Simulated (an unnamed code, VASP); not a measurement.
# C: VASP beside the unnamed code

```
C
1.0
    -2.50984    0.00000    0.00000
    -1.25492   -2.17358    0.00000
    -1.56878   -0.90573   16.56065
C
16
Direct
  0.72020 0.72020 0.67147
  0.92855 0.92855 0.17147
  0.61602 0.61602 0.92147
  0.82437 0.82437 0.42147
  0.65475 0.65475 0.82853
  0.86310 0.86310 0.32853
  0.96728 0.96728 0.07853
  0.75893 0.75893 0.57853
  0.04050 0.04050 0.70275
  0.24885 0.24885 0.20275
  0.26966 0.26966 0.95275
  0.47801 0.47801 0.45275
  0.00112 0.00112 0.79725
  0.20947 0.20947 0.29725
  0.64698 0.64698 0.04725
  0.43863 0.43863 0.54725
```

Alike in both runs: task single point; functional r2SCAN; k mesh 10 × 10 × 2; occupations gaussian, width 0.05 eV; no spin polarisation.

|  | VASP | unnamed code |
| --- | --- | --- |
| version | VASP 6.6.1 | unnamed code |
| potentials or method | VASP PAW PBE potentials, release 64 (C) | scalar-relativistic, plane waves, PAW |
| plane-wave cutoff (eV) | 520 | 500 |
| valence electrons in the cell | 64 | 64 |

|  | VASP | unnamed code | unnamed code less VASP |
| --- | --- | --- | --- |
| gap on the k mesh at the Fermi level (eV) | none | none | - |
| pressure (GPa) | 4.2 | 3.1 | -1.08 |
| traceless stress, the component that is largest in VASP (GPa) | 12.88 | 12.96 | +0.078 |
| rms of the force components (eV/Å) | 0.798 | 0.805 | +0.0074 |

VASP's potentials were made for PBE, not for r2SCAN. Atom by atom the forces differ by 0.009 eV/Å (rms over components). A gap of «none» marks a metal or a gap that the smearing closes. The functional is the same, so the differences come from potentials, cutoffs and numerics.

Cost of the runs:

- unnamed code: 24 s of wall time on 2 threads of a virtual AMD Turin (Zen 5), started by `dft run input.yaml --threads 2 --pin off --max-ram 5120MiB --backend cpu --events-out ev --progress --plain --runs-dir out`.

Each run was timed once on a shared host, so it is rough. A run may also have computed things that aren't shown. The unnamed code was a development build.
